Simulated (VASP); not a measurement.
# HfN (F-43m) in VASP: single point with PBE0

Aim: the single point of HfN with PBE0.

Program: VASP 6.6.1. These are calculated values, not measurements. Logs are shortened: lines on timing, memory, paths and dates and some standing lists are left out, and cuts for length are marked.

### 1 The cell of the first run

Symmetry: F-43m, No. 216, cubic system. The conventional cell has a = 5.006 Å, b = 5.006 Å, c = 5.006 Å, α = 90.00°, β = 90.00°, γ = 90.00°. Within 2.9 Å of Hf (site symmetry -43m) lie 4 N at 2.17 Å. Within 2.9 Å of N (site symmetry -43m) lie 4 Hf at 2.17 Å.

### 2 Single point, PBE0

POSCAR

```
HfN
1.0
    0.0000000000      2.5029679880      2.5029679880
    2.5029679880      0.0000000000      2.5029679880
    2.5029679880      2.5029679880      0.0000000000
Hf N
1 1
Direct
    0.0000000000      0.0000000000      0.0000000000
    0.2500000000      0.2500000000      0.2500000000
```

INCAR.step1

```
SYSTEM = HfN
PREC = Accurate
ENCUT = 520
EDIFF = 1E-5
ISMEAR = -1
SIGMA = 0.05
LREAL = .False.
LASPH = .True.
NELM = 60
ALGO = Normal
ISIF = 2
LWAVE = .True.
LCHARG = .False.
GGA = PE
NBANDS = 14
```

INCAR.step2

```
SYSTEM = HfN
PREC = Accurate
ENCUT = 520
EDIFF = 1E-7
ISMEAR = -1
SIGMA = 0.05
LREAL = .False.
LASPH = .True.
NELM = 60
ALGO = Normal
ISIF = 2
LWAVE = .False.
LCHARG = .False.
GGA = PE
LHFCALC = .True.
AEXX = 0.25
PRECFOCK = Normal
ISTART = 1
NBANDS = 14
```

KPOINTS

```
regular mesh
0
Gamma
  6 6 6
  0 0 0
```

Potentials or basis: VASP PAW PBE potentials, release 64 (Hf_pv, N).

Run with:

```
> cat potpaw_PBE.64/Hf_pv/POTCAR potpaw_PBE.64/N/POTCAR > POTCAR
> cp INCAR.step1 INCAR
> mpirun -np 1 vasp_std > vasp.out
> cp INCAR.step2 INCAR
> mpirun -np 1 vasp_std > vasp.out
```

OUTCAR:

```text
SYSTEM = HfN
   PREC = Accurate
   ENCUT = 520
   EDIFF = 1E-7
   ISMEAR = -1
   LREAL = .False.
   LASPH = .True.
   NELM = 60
   ISIF = 2
   GGA = PE
   LHFCALC = .True.
   AEXX = 0.25
   PRECFOCK = Normal
   ISTART = 1

 ion  position               nearest neighbor table
   1  0.000  0.000  0.000-   2 2.17   2 2.17   2 2.17   2 2.17
   2  0.250  0.250  0.250-   1 2.17   1 2.17   1 2.17   1 2.17

  LATTYP: Found a face centered cubic cell.
 ALAT       =     5.0059359760

  Lattice vectors:

 A1 = (   0.0000000000,   2.5029679880,   2.5029679880)
 A2 = (   2.5029679880,   0.0000000000,   2.5029679880)
 A3 = (   2.5029679880,   2.5029679880,   0.0000000000)

Analysis of symmetry for initial positions (statically):
=====================================================================
 Subroutine PRICEL returns:
 Original cell was already a primitive cell.

 Routine SETGRP: Setting up the symmetry group for a
 face centered cubic supercell.

 Subroutine GETGRP returns: Found 24 space group operations
 (whereof 24 operations were pure point group operations)
 out of a pool of 48 trial point group operations.

The static configuration has the point symmetry T_d .

Analysis of symmetry for dynamics (positions and initial velocities):
=====================================================================
 Subroutine PRICEL returns:
 Original cell was already a primitive cell.

 Routine SETGRP: Setting up the symmetry group for a
 face centered cubic supercell.

 Subroutine GETGRP returns: Found 24 space group operations
 (whereof 24 operations were pure point group operations)
 out of a pool of 48 trial point group operations.

The dynamic configuration has the point symmetry T_d .

 Subroutine INISYM returns: Found 24 space group operations
 (whereof 24 operations are pure point group operations),
 and found     1 'primitive' translations

----------------------------------------------------------------------------------------

                                     Primitive cell

  volume of cell :      31.3614

  direct lattice vectors                    reciprocal lattice vectors
     0.000000000  2.502967988  2.502967988    -0.199762843  0.199762843  0.199762843
     2.502967988  0.000000000  2.502967988     0.199762843 -0.199762843  0.199762843
     2.502967988  2.502967988  0.000000000     0.199762843  0.199762843 -0.199762843

  length of vectors
     3.539731275  3.539731275  3.539731275     0.345999393  0.345999393  0.345999393

  position of ions in fractional coordinates (direct lattice)
     0.000000000  0.000000000  0.000000000
     0.250000000  0.250000000  0.250000000

  ion indices of the primitive-cell ions
   primitive index   ion index
                 1           1
                 2           2

----------------------------------------------------------------------------------------

 KPOINTS: regular mesh

Automatic generation of k-mesh.
 Grid dimensions read from file:
 generate k-points for:    6    6    6

 Generating k-lattice:

  Cartesian coordinates                     Fractional coordinates (reciprocal lattice)
    -0.033293807  0.033293807  0.033293807     0.166666667  0.000000000  0.000000000
     0.033293807 -0.033293807  0.033293807     0.000000000  0.166666667  0.000000000
     0.033293807  0.033293807 -0.033293807     0.000000000  0.000000000  0.166666667

  Length of vectors
     0.057666565  0.057666565  0.057666565

  Shift w.r.t. Gamma in fractional coordinates (k-lattice)
     0.000000000  0.000000000  0.000000000

 Subroutine IBZKPT returns following result:
 ===========================================

 Found     16 irreducible k-points:

 Following reciprocal coordinates:
            Coordinates               Weight
  0.000000  0.000000  0.000000      1.000000
  0.166667  0.000000  0.000000      8.000000
  0.333333  0.000000  0.000000      8.000000
  0.500000  0.000000  0.000000      4.000000
  0.166667  0.166667  0.000000      6.000000
  0.333333  0.166667  0.000000     24.000000
[... 8 lines left out ...]
 -0.333333  0.333333  0.166667     24.000000
 -0.333333  0.500000  0.166667     12.000000
   k-points           NKPTS =     16   k-points in BZ     NKDIM =    216   number of bands    NBANDS=     14
   number of dos      NEDOS =    301   number of ions     NIONS =      2
   total plane-waves  NPLWV =  21952
   dimension x,y,z NGX =    28 NGY =   28 NGZ =   28
   dimension x,y,z NGXF=    56 NGYF=   56 NGZF=   56
   ions per type =               1   1
   NGX,Y,Z   is equivalent  to a cutoff of  13.15, 13.15, 13.15 a.u.
   NGXF,Y,Z  is equivalent  to a cutoff of  26.30, 26.30, 26.30 a.u.
 SYSTEM =  HfN
   PREC   = accura    normal or accurate (medium, high low for compatibility)
   ISTART =      1    job   : 0-new  1-cont  2-samecut
   ICHARG =      0    charge: 1-file 2-atom 10-const
   ISPIN  =      1    spin polarized calculation?
   LNONCOLLINEAR =      F non collinear calculations
   LSORBIT =      F    spin-orbit coupling
   LASPH  =      T    aspherical Exc in radial PAW
   ENCUT  =  520.0 eV  38.22 Ry    6.18 a.u.   6.58  6.58  6.58*2*pi/ulx,y,z
   NELM   =     60;   NELMIN=  2; NELMDL=  0     # of ELM steps
   EDIFF  = 0.1E-06   stopping-criterion for ELM
   LREAL  =      F    real-space projection
   EDIFFG = 0.1E-05   stopping-criterion for IOM
   NSW    =      0    number of steps for IOM
   IBRION =     -1    ionic relax: 0-MD 1-quasi-New 2-CG
   NFREE  =      0    steps in history (QN), initial steepest desc. (CG)
   ISIF   =      2    stress and relaxation
   ISYM   =      3    0-nonsym 1-usesym 2-fastsym
   POTIM  = 0.5000    time-step for ionic-motion
   TEBEG  =    0.0;   TEEND  =   0.0 temperature during run
   PSTRESS=    0.0 pullay stress
   NELECT =      15.0000    total number of electrons
   NUPDOWN=      -1.0000    fix difference up-down
   EMIN   =  10.00;   EMAX   =-10.00  energy-range for DOS
   EFERMI =   0.00;   METHOD = LEGACY
   ISMEAR =    -1;   SIGMA  =   0.05  broadening in eV -4-tet -1-fermi 0-gaus
   EFERMI_NEDOS =   21; number of points for ismear=-14 and -15
   IALGO  =     38    algorithm
   IMIX   =      1    mixing-type and parameters
     AMIX     =   0.40;   BMIX     =  1.00
     AMIX_MAG =   1.60;   BMIX_MAG =  1.00
  volume/ion in A,a.u.               =      15.68       105.82
  Fermi-wavevector in a.u.,A,eV,Ry     =   1.280285  2.419388 22.301710  1.639129
  Thomas-Fermi vector in A             =   2.412722
   LORBIT       =      0    0 simple, 1 ext, 2 COOP (PROOUT), +10 PAW based schemes
   GGA     = PE    functional components
   LHFCALC =     T    Hartree Fock is set to
   PRECFOCK=normal    Normal, Fast or Accurate (Low or Medium for compatibility)
   ENCUT4O =  -1.0   cutoff for four orbital integrals eV
   NKREDX  =     1    reduce k-point grid by
   NKREDY  =     1    reduce k-point grid by
   NKREDZ  =     1    reduce k-point grid by
   AEXX    =    0.2500 exact exchange contribution
   HFSCREEN=    0.0000 screening length (either q_TF or 0.3 A-1)
   HFSCREENC=   0.0000 screening length for correlation (either q_TF or 0.3 A-1)
   ENCUTFOCK=  -1.0 apply spherical cutoff to Coloumb kernel
   IVDW    =     0    specifies the selected vdW correction
   LEPSILON=     F    determine dielectric tensor
   LRPA    =     F    only Hartree local field effects (RPA)
 non-spin polarized calculation
  energy-cutoff  :      520.00
  volume of cell :       31.36
 maximum number of plane-waves:       869
 NGX is ok and might be reduce to    28

 number of electron      14.9999998 magnetization

 Free energy of the ion-electron system (eV)
  ---------------------------------------------------
  ext. energy  EPLUGINS =         0.00000000
  ---------------------------------------------------
  free energy    TOTEN  =       -26.19322678 eV

  energy without entropy =      -26.18953810  energy(sigma->0) =      -26.19138244

 E-fermi :   5.9644     XC(G=0):  -8.6313

 val. band max:        4.9767611272   @ k =   0.5000   0.3333   0.1667
 cond. band min:       6.0969949435   @ k =   0.5000   0.1667   0.0000
 fundamental gap:      1.1202338163
 Fermi energy:         5.9644202347

 k-point     1 :       0.0000    0.0000    0.0000
  band No.  band energies     occupation
      1     -28.8337      2.00000
      2     -28.8337      2.00000
      3     -28.8337      2.00000
      4     -13.1653      2.00000
      5      -1.2371      2.00000
      6      -1.2371      2.00000
      7      -1.2371      2.00000
      8       4.4866      2.00000
      9       8.4684      0.00000
     10       8.4684      0.00000
     11      12.7118      0.00000
     12      12.7118      0.00000
     13      12.7118      0.00000
     14      19.0256      0.00000

 k-point     2 :       0.1667    0.0000    0.0000
  band No.  band energies     occupation
      1     -28.9481      2.00000
      2     -28.8490      2.00000
      3     -28.8490      2.00000
      4     -12.8761      2.00000
      5      -1.7338      2.00000
      6      -1.0536      2.00000
      7      -1.0536      2.00000
      8       6.3164      0.00175
      9       8.1064      0.00000
     10       8.1064      0.00000
     11      12.0405      0.00000
     12      13.1298      0.00000
     13      13.1298      0.00000
     14      16.2674      0.00000

 k-point     3 :       0.3333    0.0000    0.0000
  band No.  band energies     occupation
      1     -29.1691      2.00000
      2     -28.8791      2.00000
      3     -28.8791      2.00000
      4     -12.3458      2.00000
      5      -1.9491      2.00000
      6      -0.7439      2.00000
      7      -0.7439      2.00000
      8       7.7361      0.00000
      9       8.1996      0.00000
     10       8.1996      0.00000
     11      10.9790      0.00000
     12      12.4596      0.00000
     13      12.4596      0.00000
     14      14.1916      0.00000
[... 188 lines left out ...]
 k-point    15 :      -0.3333    0.3333    0.1667
  band No.  band energies     occupation
      1     -29.1996      2.00000
      2     -29.0533      2.00000
      3     -28.9521      2.00000
      4     -11.8340      2.00000
      5      -1.3605      2.00000
      6      -1.0914      2.00000
      7       0.2134      2.00000
      8       4.2192      2.00000
      9       7.6858      0.00000
     10       9.2999      0.00000
     11      11.6302      0.00000
     12      12.2877      0.00000
     13      13.9836      0.00000
     14      16.3446      0.00000

 k-point    16 :      -0.3333    0.5000    0.1667
  band No.  band energies     occupation
      1     -29.2165      2.00000
      2     -29.0447      2.00000
      3     -28.9884      2.00000
      4     -11.7530      2.00000
      5      -2.0144      2.00000
      6      -0.3247      2.00000
      7       0.5741      2.00000
      8       3.4619      2.00000
      9       7.6234      0.00000
     10       9.8269      0.00000
     11      10.8640      0.00000
     12      12.2455      0.00000
     13      16.0992      0.00000
     14      16.6977      0.00000

------------------------ aborting loop because EDIFF is reached ----------------------------------------

  FORCE on cell =-STRESS in cart. coord.  units (eV):
  Direction    XX          YY          ZZ          XY          YZ          ZX
  --------------------------------------------------------------------------------------
  -------------------------------------------------------------------------------------
  Total       -2.9039433     -2.9039433     -2.9039433      0.0000000      0.0000000      0.0000000
  in kB     -148.3552201   -148.3552201   -148.3552201      0.0000000      0.0000000      0.0000000
  external PRESSURE =    -148.3552201 kB  Pullay stress =       0.0000000 kB

 VOLUME and BASIS-vectors are now :
 -----------------------------------------------------------------------------
  energy-cutoff  :      520.00
  volume of cell :       31.36
      direct lattice vectors                 reciprocal lattice vectors
     0.000000000  2.502967988  2.502967988    -0.199762843  0.199762843  0.199762843
     2.502967988  0.000000000  2.502967988     0.199762843 -0.199762843  0.199762843
     2.502967988  2.502967988  0.000000000     0.199762843  0.199762843 -0.199762843

 POSITION                                       TOTAL-FORCE (eV/Angst)
 -----------------------------------------------------------------------------------
      0.00000      0.00000      0.00000         0.000000      0.000000     -0.000000
      1.25148      1.25148      1.25148        -0.000000     -0.000000      0.000000
 -----------------------------------------------------------------------------------
    total drift:                               -0.000000     -0.000000     -0.000000

  FREE ENERGIE OF THE ION-ELECTRON SYSTEM (eV)
  ---------------------------------------------------
  free  energy   TOTEN  =       -26.1932267778 eV

  energy  without entropy=      -26.1895380951  energy(sigma->0) =      -26.19138244
```

It took 24 min on 1 thread of Intel Xeon Platinum 8375C at 2.90GHz (Ice Lake), shared host; peak memory 0.18 GiB.

What came out:

* Free energy: -26.1932 eV
* Pressure: -14.8 GPa
* Band gap on the k mesh: zero (an odd number of electrons rules out a gap without spin polarisation)

Caveat: the k points lie up to 0.36 Å⁻¹ apart, too coarse for converged energies and pressures of a metal; the PAW data sets were made with another functional, which shifts forces and pressure a little; spin-orbit coupling is left out, which moves the levels of the heavy elements; an odd number of electrons without spin polarisation forces a metal; a magnetic or distorted state may lie lower.

The gap in the log of VASP goes by the Fermi energy; the results here count the filled bands.